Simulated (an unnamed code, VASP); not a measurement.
## BaCu in VASP and in the unnamed code

```
Ba Cu
1.0
     4.35649    0.00000    0.00000
    -2.17824    3.77283    0.00000
     0.00000    0.00000   24.21485
Ba Cu
2 2
Direct
  0.66667 0.33333 0.41297
  0.66667 0.33333 0.58703
  0.33333 0.66667 0.50000
  0.00000 0.00000 0.50000
```

Alike in both runs: task single point; functional PBE; dispersion D3(BJ); k mesh 24 × 24 × 1; occupations gaussian, width 0.05 eV; no spin polarisation.

|  | VASP | unnamed code |
| --- | --- | --- |
| version | VASP 6.6.1 | unnamed code |
| potentials or method | VASP PAW PBE potentials, release 64 (Ba_sv, Cu), cutoff 520 eV | scalar-relativistic, plane waves, PAW |
| valence electrons in the cell | 42 | 58 |

```csv
,VASP,unnamed code,unnamed code less VASP
gap on the k mesh at the Fermi level (eV),none,none,-
rms of the force components (eV/Å),0.036,0.007,-0.0294
```

A gap of «none» marks a metal or a gap that the smearing closes. VASP's potentials hold 42 valence electrons a cell and the unnamed code's 58, so a difference there can come from the potentials and not from the codes. The unnamed code's warnings: xc potential rough in thin density.

Spin-orbit coupling is off throughout.

How long it took:

|  | VASP | unnamed code |
| --- | --- | --- |
| wall time | not given | 228 s |
| run on | 1 core | 1 thread |
| processor | Intel Xeon 8259CL | Arm Neoverse V1 |
| launch command | `mpirun -np 1 vasp_std > vasp.out` | `dft run input.yaml --threads 1 --pin off --max-ram 2211MiB --backend cpu --events-out ev --progress --plain --runs-dir out` |

Each time is that of a single run on a shared host, so it is rough. A time includes anything else that the run computed. The unnamed code was a development build.
